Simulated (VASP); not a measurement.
# CsMg3 (Pmm2) in VASP: single point with PBE

Aim: the single point of CsMg3 with PBE.

All numbers are computed with VASP 6.6.1; they aren't measurements. Logs are shortened: lines on timing, memory, paths and dates and some standing lists are left out, and cuts for length are marked.

### Step 1. The cell of the first run

The structure is orthorhombic, space group Pmm2 (No. 25). Conventional cell: a = 3.753 Å, b = 4.901 Å, c = 8.435 Å, α = 90.00°, β = 90.00°, γ = 90.00°. Within 5.0 Å of Cs (site symmetry mm2) lie 4 Cs at 3.75 to 4.90 Å and 10 Mg at 4.05 to 4.82 Å. Within 4.1 Å of Mg (site symmetry mm2) lie 8 Mg at 3.15 to 3.75 Å and 2 Cs at 4.09 Å. Mg (site symmetry mm2) has 6 Mg at 3.05 to 3.75 Å and 4 Cs at 4.05 Å within 4.1 Å. Mg (site symmetry mm2) has 8 Mg at 3.05 to 3.75 Å within 4.0 Å.

### Step 2. Single point, PBE

Input file INCAR:

```
SYSTEM = CsMg3
ALGO     = Normal         ! electronic algorithm
EDIFF    = 1E-6           ! SCF threshold, eV
ENCUT    = 600            ! plane-wave cutoff, eV
GGA      = PE             ! functional
GGA_COMPAT= .FALSE.      
ISIF     = 2              ! what is computed and relaxed
ISMEAR   = -1             ! smearing method
LASPH    = .TRUE.         ! aspherical terms in the spheres
LCHARG   = .FALSE.        ! write CHGCAR
LREAL    = .FALSE.        ! projectors in reciprocal space
LWAVE    = .FALSE.        ! write WAVECAR
NBANDS   = 16             ! bands
NELM     = 120            ! most SCF steps
PREC     = Accurate       ! precision mode
SIGMA    = 0.05           ! smearing width, eV
```

Input file KPOINTS:

```
k-points
0
G
  7 6 3
  0 0 0
```

Input file POSCAR:

```
CsMg3
1.0
    3.7526040000      0.0000000000      0.0000000000
    0.0000000000      4.9007570000      0.0000000000
    0.0000000000      0.0000000000      8.4345170000
Cs Mg
1 3
Direct
    0.5000000000      0.0000000000      0.1375930000
    0.5000000000      0.5000000000      0.7490380000
    0.0000000000      0.5000000000      0.4491800000
    0.0000000000      0.0000000000      0.6641890000
```

Potentials or basis: VASP PAW PBE potentials, release 64 (Cs_sv, Mg).

On the command line:

```sh
$ cat potpaw_PBE.64/Cs_sv/POTCAR potpaw_PBE.64/Mg/POTCAR > POTCAR
$ mpirun -np 1 vasp_std > vasp.out
```

OUTCAR:

```text
SYSTEM = CsMg3
   EDIFF = 1E-6
   ENCUT = 600
   GGA = PE
   ISIF = 2
   ISMEAR = -1
   LASPH = .TRUE.
   LREAL = .FALSE.
   NELM = 120
   PREC = Accurate

 ion  position               nearest neighbor table
   1  0.500  0.000  0.138-
   2  0.500  0.500  0.749-   3 3.15   3 3.15   4 3.17   4 3.17   4 3.17   4 3.17
   3  0.000  0.500  0.449-   4 3.05   4 3.05   2 3.15   2 3.15
   4  0.000  0.000  0.664-   3 3.05   3 3.05   2 3.17   2 3.17   2 3.17   2 3.17

  LATTYP: Found a simple orthorhombic cell.
 ALAT       =     3.7526040000
 B/A-ratio  =     1.3059616735
 C/A-ratio  =     2.2476437695

  Lattice vectors:

 A1 = (   3.7526040000,   0.0000000000,   0.0000000000)
 A2 = (   0.0000000000,   4.9007570000,   0.0000000000)
 A3 = (   0.0000000000,   0.0000000000,   8.4345170000)

Analysis of symmetry for initial positions (statically):
=====================================================================
 Subroutine PRICEL returns:
 Original cell was already a primitive cell.

 Routine SETGRP: Setting up the symmetry group for a
 simple orthorhombic supercell.

 Subroutine GETGRP returns: Found  4 space group operations
 (whereof  4 operations were pure point group operations)
 out of a pool of  8 trial point group operations.

The static configuration has the point symmetry C_2v.

Analysis of symmetry for dynamics (positions and initial velocities):
=====================================================================
 Subroutine PRICEL returns:
 Original cell was already a primitive cell.

 Routine SETGRP: Setting up the symmetry group for a
 simple orthorhombic supercell.

 Subroutine GETGRP returns: Found  4 space group operations
 (whereof  4 operations were pure point group operations)
 out of a pool of  8 trial point group operations.

The dynamic configuration has the point symmetry C_2v.

 Subroutine INISYM returns: Found  4 space group operations
 (whereof  4 operations are pure point group operations),
 and found     1 'primitive' translations

----------------------------------------------------------------------------------------

                                     Primitive cell

  volume of cell :     155.1158

  direct lattice vectors                    reciprocal lattice vectors
     3.752604000  0.000000000  0.000000000     0.266481622  0.000000000  0.000000000
[... 90 lines left out ...]
   EDIFF  = 0.1E-05   stopping-criterion for ELM
   LREAL  =      F    real-space projection
   EDIFFG = 0.1E-04   stopping-criterion for IOM
   NSW    =      0    number of steps for IOM
   IBRION =     -1    ionic relax: 0-MD 1-quasi-New 2-CG
   NFREE  =      0    steps in history (QN), initial steepest desc. (CG)
   ISIF   =      2    stress and relaxation
   ISYM   =      2    0-nonsym 1-usesym 2-fastsym
   POTIM  = 0.5000    time-step for ionic-motion
   TEBEG  =    0.0;   TEEND  =   0.0 temperature during run
   PSTRESS=    0.0 pullay stress
   NELECT =      15.0000    total number of electrons
   NUPDOWN=      -1.0000    fix difference up-down
   EMIN   =  10.00;   EMAX   =-10.00  energy-range for DOS
   EFERMI =   0.00;   METHOD = LEGACY
   ISMEAR =    -1;   SIGMA  =   0.05  broadening in eV -4-tet -1-fermi 0-gaus
   EFERMI_NEDOS =   21; number of points for ismear=-14 and -15
   IALGO  =     38    algorithm
   IMIX   =      4    mixing-type and parameters
     AMIX     =   0.40;   BMIX     =  1.00
     AMIX_MAG =   1.60;   BMIX_MAG =  1.00
  volume/ion in A,a.u.               =      38.78       261.69
  Fermi-wavevector in a.u.,A,eV,Ry     =   0.751427  1.419990  7.682419  0.564642
  Thomas-Fermi vector in A             =   1.848405
   LORBIT       =      0    0 simple, 1 ext, 2 COOP (PROOUT), +10 PAW based schemes
   GGA     = PE    functional components
   LHFCALC =     F    Hartree Fock is set to
   AEXX    =    0.0000 exact exchange contribution
   IVDW    =     0    specifies the selected vdW correction
   LEPSILON=     F    determine dielectric tensor
   LRPA    =     F    only Hartree local field effects (RPA)
 non-spin polarized calculation
  energy-cutoff  :      600.00
  volume of cell :      155.12
 maximum number of plane-waves:      5203
 NGX is ok and might be reduce to    30
   NGX = 15   NGY = 19   NGZ = 33

 number of electron      14.9999999 magnetization

 Free energy of the ion-electron system (eV)
  ---------------------------------------------------
  ext. energy  EPLUGINS =         0.00000000
  ---------------------------------------------------
  free energy    TOTEN  =        -4.33614331 eV

  energy without entropy =       -4.31076106  energy(sigma->0) =       -4.32345219

 E-fermi :   1.5813     XC(G=0):  -7.3859

 val. band max:        1.5690080555   @ k =   0.2857   0.1667   0.3333
 cond. band min:       1.5816536354   @ k =   0.2857   0.5000   0.3333
 fundamental gap:      0.0126455799
 Fermi energy:         1.5813145008

 k-point     1 :       0.0000    0.0000    0.0000
  band No.  band energies     occupation
      1     -21.7357      2.00000
      2      -8.5638      2.00000
      3      -8.4698      2.00000
      4      -7.8420      2.00000
      5      -3.9149      2.00000
      6      -0.7083      2.00000
[... 433 lines left out ...]
      3      -8.3096      2.00000
      4      -8.3065      2.00000
      5      -1.8205      2.00000
      6      -0.2763      2.00000
[... 8 lines left out ...]
     15       5.6288      0.00000
     16       6.0614      0.00000

 [... further k-points ...]

------------------------ aborting loop because EDIFF is reached ----------------------------------------

  FORCE on cell =-STRESS in cart. coord.  units (eV):
  Direction    XX          YY          ZZ          XY          YZ          ZX
  --------------------------------------------------------------------------------------
  -------------------------------------------------------------------------------------
  Total       -0.6031927      0.5731052      0.0551532      0.0000000      0.0000000      0.0000000
  in kB       -6.2303231      5.9195519      0.5696722      0.0000000      0.0000000      0.0000000
  external PRESSURE =       0.0863003 kB  Pullay stress =       0.0000000 kB

 VOLUME and BASIS-vectors are now :
 -----------------------------------------------------------------------------
  energy-cutoff  :      600.00
  volume of cell :      155.12
      direct lattice vectors                 reciprocal lattice vectors
     3.752604000  0.000000000  0.000000000     0.266481622  0.000000000  0.000000000
     0.000000000  4.900757000  0.000000000     0.000000000  0.204050109  0.000000000
     0.000000000  0.000000000  8.434517000     0.000000000  0.000000000  0.118560434

 POSITION                                       TOTAL-FORCE (eV/Angst)
 -----------------------------------------------------------------------------------
      1.87630      0.00000      1.16053         0.000000      0.000000     -0.005808
      1.87630      2.45038      6.31777         0.000000      0.000000     -0.060725
      0.00000      2.45038      3.78862         0.000000      0.000000     -0.008440
      0.00000      0.00000      5.60211         0.000000      0.000000      0.074972
 -----------------------------------------------------------------------------------
    total drift:                                0.000000     -0.000000     -0.000166

  FREE ENERGIE OF THE ION-ELECTRON SYSTEM (eV)
  ---------------------------------------------------
  free  energy   TOTEN  =        -4.3361433075 eV

  energy  without entropy=       -4.3107610638  energy(sigma->0) =       -4.32345219
```

OSZICAR:

```text
N       E                     dE             d eps       ncg     rms          rms(c)
DAV:   1     0.678088480946E+02    0.67809E+02   -0.50715E+03  1024   0.751E+02
DAV:   2     0.351329323162E+01   -0.64296E+02   -0.60310E+02  1416   0.115E+02
DAV:   3    -0.430315368218E+01   -0.78164E+01   -0.77906E+01  1384   0.384E+01
DAV:   4    -0.440725567163E+01   -0.10410E+00   -0.10408E+00  1256   0.560E+00
DAV:   5    -0.440796998161E+01   -0.71431E-03   -0.71429E-03  1448   0.507E-01    0.118E+00
DAV:   6    -0.434727029850E+01    0.60700E-01   -0.40355E-02  1400   0.785E-01    0.700E-01
DAV:   7    -0.433709451375E+01    0.10176E-01   -0.24794E-02  1472   0.671E-01    0.291E-01
DAV:   8    -0.433646716170E+01    0.62735E-03   -0.69155E-03  1216   0.379E-01    0.509E-02
DAV:   9    -0.433612768624E+01    0.33948E-03   -0.79575E-04  1304   0.108E-01    0.252E-02
DAV:  10    -0.433614150283E+01   -0.13817E-04   -0.88893E-05  1336   0.471E-02    0.954E-03
DAV:  11    -0.433614291500E+01   -0.14122E-05   -0.90114E-06  1400   0.138E-02    0.283E-03
DAV:  12    -0.433614330748E+01   -0.39248E-06   -0.18855E-06  1184   0.646E-03
   1 F= -.43361433E+01 E0= -.43234522E+01  d E =-.253822E-01
```

Wall time 85 s (1 thread of Intel Xeon 8481C, shared host); peak memory 0.33 GiB.

Results:

```yaml
Free_energy: -4.3361 eV
Pressure: 0.0 GPa
Largest_force: 0.075 eV/Å
Band_gap_on_the_k_mesh: zero (an odd number of electrons rules out a gap without spin polarisation)
```

Forces on the atoms (eV/Å):
```
Cs   0.000  0.000 -0.006
Mg   0.000  0.000 -0.061
Mg   0.000  0.000 -0.008
Mg   0.000  0.000  0.075
```

Stress tensor (GPa, compression positive):
```
-0.62  0.00  0.00
 0.00  0.59  0.00
 0.00  0.00  0.06
```

Caveat: spin-orbit coupling is left out, which moves the levels of the heavy elements.
